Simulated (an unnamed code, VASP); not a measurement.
# SiC: VASP beside the unnamed code

```xyz
4
Lattice="2.7888 0.0000 0.0000 -1.3944 2.4152 0.0000 0.0000 0.0000 4.5949" Properties=species:S:1:pos:R:3 pbc="T T T"
Si    0.0000    1.6101    3.4462
Si    1.3944    0.8051    1.1487
C     0.0000    0.0000    0.0000
C     0.0000    0.0000    2.2974
```

Alike in both runs: task relaxation of cell and atoms; functional PBE; k mesh 9 × 9 × 4; occupations gaussian, width 0.1 eV; no spin polarisation.

|  | VASP | unnamed code |
| --- | --- | --- |
| version | VASP 6.6.1 | unnamed code |
| potentials or method | VASP PAW PBE potentials, release 64 (Si, C), cutoff 600 eV | scalar-relativistic, plane waves, PAW |
| valence electrons in the cell | 16 | 16 |

```csv
,VASP,unnamed code,unnamed code less VASP
"gap on the k mesh at the Fermi level, each at its own relaxed structure (eV)",none,none,-
relaxed volume (Å³/atom),9.06,9.07,+0.008
relaxed cell length with the largest relative difference (Å),5.117,5.106,-0.0111
```

A gap of «none» marks a metal or a gap that the smearing closes.

Noted on VASP's run: the volume moved by over 15 %.

Cost of the runs:

|  | VASP | unnamed code |
| --- | --- | --- |
| wall time | not given | 9.5 s |
| run on | 1 core | 1 thread |
| processor | Intel Xeon Platinum 8488C (Sapphire Rapids) | Arm Neoverse V1 |
| launch command | `mpirun -np 1 vasp_std > vasp.out` | `dft run input.yaml --threads 1 --pin off --max-ram 2048MiB --backend cpu --events-out ev --progress --plain --runs-dir out` |

Each run was timed once on a host shared with other jobs, which can slow it. The unnamed code's time covers its whole relaxation, of 8 steps. The unnamed code was a development build. These times show the scale of the cost.
